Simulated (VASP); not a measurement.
Write the native input for VASP 6.6.1 that does the following.

```
Task                   : single point
Functional             : PBE
Potentials or basis    : VASP PAW PBE potentials, release 64 (Cs_sv, B)
Cutoff                 : 500 eV
k mesh                 : 12 × 12 × 14
Occupations            : gaussian, width 0.1 eV
Spin                   : no spin polarisation
Dipole correction      : no
Further INCAR settings : ALGO = Normal; EDIFF = 1e-06; NBANDS = 13
```

The structure of CsB lies in POSCAR:

```
CsB
1.0
    4.5157409270      0.0000000000      0.0000000000
   -2.2578704635      3.9107463597      0.0000000000
    0.0000000000      0.0000000000      4.2987790241
Cs B
1 1
Direct
    0.6666666667      0.3333333333      0.5000000000
    0.3333333333      0.6666666667      0.0000000000
```

The input as run:

INCAR

```
PREC = Accurate
ENCUT = 500
EDIFF = 1E-6
ISMEAR = 0
SIGMA = 0.1
LREAL = False
LASPH = True
NELM = 120
ALGO = Normal
ISIF = 2
LWAVE = False
LCHARG = False
GGA = PE
NBANDS = 13
GGA_COMPAT = False
```

KPOINTS

```
Automatic mesh
0
Gamma
  12 12 14
```

Potentials or basis: VASP PAW PBE potentials, release 64 (Cs_sv, B).

Launch:

```sh
$ cat potpaw_PBE.64/Cs_sv/POTCAR potpaw_PBE.64/B/POTCAR > POTCAR
$ mpirun -np 1 vasp_std > vasp.out
```

Results of the run:

The pressure is 0.1 GPa and the band gap on the k mesh is zero (bands 6 and 7 overlap by 0.83 eV).

Caveat: spin-orbit coupling is left out, which moves the levels of the heavy elements.

It took 2.1 min on 1 thread of Intel Xeon 8259CL, on a shared host, peak memory 0.29 GiB.
